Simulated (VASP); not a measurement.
Here is a VASP 6.6.1 calculation.

Contents of INCAR:

```
PREC = Accurate
ENCUT = 500
EDIFF = 1E-6
ISMEAR = 0
SIGMA = 0.05
LREAL = False
LASPH = True
NELM = 120
ALGO = Normal
ISIF = 2
LWAVE = False
LCHARG = False
GGA = PE
NBANDS = 20
GGA_COMPAT = False
```

The input KPOINTS:

```
regular mesh
0
Gamma
  10 10 10
```

The input POSCAR:

```
PbS2
1.0
    0.0000000000      3.2453635110      3.2453635110
    3.2453635110      0.0000000000      3.2453635110
    3.2453635110      3.2453635110      0.0000000000
Pb S
1 2
Direct
    0.0000000000      0.0000000000      0.0000000000
    0.2500000000      0.2500000000      0.2500000000
    0.7500000000      0.7500000000      0.7500000000
```

Potentials or basis: VASP PAW PBE potentials, release 64 (Pb_d, S).

Launch:

```bash
$ cat potpaw_PBE.64/Pb_d/POTCAR potpaw_PBE.64/S/POTCAR > POTCAR
$ mpirun -np 1 vasp_std > vasp.out
```

Q: Estimate the band gap on the k mesh.

A: Zero (bands 13 and 14 overlap by 1.54 eV).

Q: What does it give for the pressure?

A: 8.1 GPa.

Caveat: the cell stands under pressure; spin-orbit coupling is left out, which moves the levels of the heavy elements.

Time and hardware: the PBE single point behind this (3 atoms in its input) took 1.7 min of wall time on one MPI rank of Intel Xeon 8259CL. The host was shared with other jobs.
